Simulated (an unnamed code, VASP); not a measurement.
Ta3B2N: VASP beside the unnamed code

The input INCAR:

```
SYSTEM = Ta3B2N
PREC     = Accurate       ! precision mode
ENCUT    = 600            ! plane-wave cutoff, eV
EDIFF    = 1E-7           ! SCF threshold, eV
ISMEAR   = 0              ! smearing method
SIGMA    = 0.1            ! smearing width, eV
LREAL    = .FALSE.        ! projectors in reciprocal space
LASPH    = .TRUE.         ! aspherical terms in the spheres
NELM     = 60             ! most SCF steps
ALGO     = Normal         ! electronic algorithm
ISIF     = 3              ! what is computed and relaxed
LWAVE    = .FALSE.        ! write WAVECAR
LCHARG   = .FALSE.        ! write CHGCAR
GGA      = PE             ! functional
IBRION   = 2              ! ionic algorithm
NSW      = 100            ! ionic steps
EDIFFG   = -0.01          ! ionic threshold
```

File KPOINTS:

```
regular mesh
0
G
  12 12 12
  0 0 0
```

File POSCAR:

```
Ta3B2N
1.0
    5.7294914270      0.0000000000      0.0000000000
   -2.8647457135      4.9618851266      0.0000000000
    0.0000000000      0.0000000000      3.1408956691
Ta B N
3 2 1
Direct
    0.5000000000      0.0000000000      0.5000000000
    0.0000000000      0.5000000000      0.5000000000
    0.5000000000      0.5000000000      0.5000000000
    0.6666666667      0.3333333333      0.0000000000
    0.3333333333      0.6666666667      0.0000000000
    0.0000000000      0.0000000000      0.0000000000
```

Input for the unnamed code:

```yaml
crystal:
  lattice:
    - [5.729491427, 0.0, 0.0]
    - [-2.8647457135, 4.9618851266, 0.0]
    - [0.0, 0.0, 3.1408956691]
  atoms:
    - { symbol: Ta, position: [0.5, 0.0, 0.5] }
    - { symbol: Ta, position: [0.0, 0.5, 0.5] }
    - { symbol: Ta, position: [0.5, 0.5, 0.5] }
    - { symbol: B, position: [0.6666666667, 0.3333333333, 0.0] }
    - { symbol: B, position: [0.3333333333, 0.6666666667, 0.0] }
    - { symbol: "N", position: [0.0, 0.0, 0.0] }
basis:
  ecutwfc: 420
kpoints:
  mp_grid: { grid: [12, 12, 12] }
hamiltonian:
  xc: pbe
scf:
  occupations: { method: gaussian, width: 0.1 }
output:
  forces: true
  stress: true
  eigenvalues: true
  write_density: true
  write_potential: true
  elf: true
  volumetric_format: npy
relax:
  adjacent_minimum: "off"
  f_tol: 0.01
  max_steps: 80
  cell: { stress_tol: 0.05 }
```

Change from the starting cell: species swapped into the LuB2Ru3 type (P6/mmm, No. 191).

Alike in both runs: task relaxation of cell and atoms; functional PBE; k mesh 12 × 12 × 12; occupations gaussian, width 0.1 eV; no spin polarisation.

|  | VASP | unnamed code |
| --- | --- | --- |
| version | VASP 6.6.1 | unnamed code |
| potentials or method | VASP PAW PBE potentials, release 64 (Ta_pv, B, N) | scalar-relativistic, plane waves, PAW |
| plane-wave cutoff (eV) | 600 | 420 |
| valence electrons in the cell | 44 | 50 |

The unnamed code gave:

* gap on the k mesh at the Fermi level, each at its own relaxed structure (eV): none
* relaxed volume (Å³/atom): 14.88
* relaxed length of the cell vector where the two differ most in proportion (Å): 3.135

Q: Estimate VASP's values.

A: gap on the k mesh at the Fermi level, each at its own relaxed structure (eV): none; relaxed volume (Å³/atom): 14.90; relaxed length of the cell vector where the two differ most in proportion (Å): 3.137.

A gap of «none» marks a metal or a gap that the smearing closes. VASP's potentials hold 44 valence electrons a cell and the unnamed code's 50, so a difference there can come from the potentials and not from the codes.

Neither program's run includes spin-orbit coupling.

Cost of the runs:

- unnamed code: 73 s of wall time on 1 thread of an AMD EPYC 7R43 (Zen 3), started by `dft run input.yaml --threads 1 --pin off --max-ram 2560MiB --backend cpu --events-out ev --progress --plain --runs-dir out`.

Each run was timed once on a host shared with other jobs, which can slow it. The unnamed code's time covers its whole relaxation, of 4 steps. The unnamed code was a development build.
